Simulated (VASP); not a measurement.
CuO, 4 atoms in the cell. It takes space group Cccm (No. 66, orthorhombic). Conventional cell: a = 4.166 Å, b = 4.177 Å, c = 5.149 Å, α = 90.00°, β = 90.00°, γ = 90.00°. Within 2.6 Å of Cu (site symmetry 2/m) lie 4 O at 1.96 Å. Within 2.6 Å of O (site symmetry 222) lie 4 Cu at 1.96 Å and 2 O at 2.57 Å. 

* Program: VASP 6.6.1
* Task: single point
* Functional: PBE
* Potentials or basis: VASP PAW PBE potentials, release 64 (Cu_sv_GW, O_h)
* Cutoff: 1340 eV
* k mesh: 9 × 9 × 5
* Occupations: fermi-dirac, width 0.05 eV
* Spin: no spin polarisation
* Dipole correction: no
* Further INCAR settings: ALGO = Normal; EDIFF = 1e-06; NBANDS = 33

Potentials or basis: VASP PAW PBE potentials, release 64 (Cu_sv_GW, O_h).

Run with:

```sh
$ cat potpaw_PBE.64/Cu_sv_GW/POTCAR potpaw_PBE.64/O_h/POTCAR > POTCAR
$ mpirun -np 1 vasp_std > vasp.out
```

Hardware: 1 thread of AMD EPYC 9R45 96-Core Processor (Zen 5), on a shared host.

Question: Estimate the wall time of this run.

Answer: Run time: 5.6 min on 1 thread of AMD EPYC 9R45 96-Core Processor (Zen 5) (shared host), peak memory 0.55 GiB. Counts: scf iterations 15, k points 75.
